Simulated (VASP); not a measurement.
Set up this calculation in VASP 6.6.1, as the native input.

| Property | Result |
| --- | --- |
| Task | single point |
| Functional | PBE |
| Potentials or basis | VASP PAW PBE potentials, release 64 (Ga_d, As) |
| Cutoff | 520 eV |
| k mesh | 6 × 6 × 6 |
| Occupations | gaussian, width 0.1 eV |
| Spin | no spin polarisation |
| Dipole correction | no |
| Further INCAR settings | ALGO = Normal; EDIFF = 1e-07; NBANDS = 16 |

The structure of GaAs lies in POSCAR:

```
GaAs
1.0
    0.0000000000      2.8834562447      2.8834562447
    2.8834562447      0.0000000000      2.8834562447
    2.8834562447      2.8834562447      0.0000000000
Ga As
1 1
Direct
    0.0000000000      0.0000000000      0.0000000000
    0.5000000000      0.5000000000      0.5000000000
```

One way to write it, as run:

INCAR

```
SYSTEM = GaAs
PREC     = Accurate       ! precision mode
ENCUT    = 520            ! plane-wave cutoff, eV
EDIFF    = 1E-7           ! SCF threshold, eV
ISMEAR   = 0              ! smearing method
SIGMA    = 0.1            ! smearing width, eV
LREAL    = .FALSE.        ! projectors in reciprocal space
LASPH    = .TRUE.         ! aspherical terms in the spheres
NELM     = 60             ! most SCF steps
ALGO     = Normal         ! electronic algorithm
ISIF     = 2              ! what is computed and relaxed
LWAVE    = .FALSE.        ! write WAVECAR
LCHARG   = .TRUE.         ! write CHGCAR
GGA      = PE             ! functional
LELF     = .TRUE.         ! ELF
LVHAR    = .TRUE.       
NBANDS   = 16             ! bands
```

KPOINTS

```
Automatic mesh
0
G
  6 6 6
  0 0 0
```

Potentials or basis: VASP PAW PBE potentials, release 64 (Ga_d, As).

Launch:

```bash
$ cat potpaw_PBE.64/Ga_d/POTCAR potpaw_PBE.64/As/POTCAR > POTCAR
$ mpirun -np 1 vasp_std > vasp.out
```

It gave:

```json
{"Pressure": "-8.8 GPa", "Band gap on the k mesh": "zero (bands 9 and 10 overlap by 2.41 eV)"}
```

Caveat: the cell stands under tension.

Wall time 13 s on 1 thread of Intel(R) Xeon(R) Platinum 8488C (Sapphire Rapids) (shared host), peak memory 0.16 GiB.
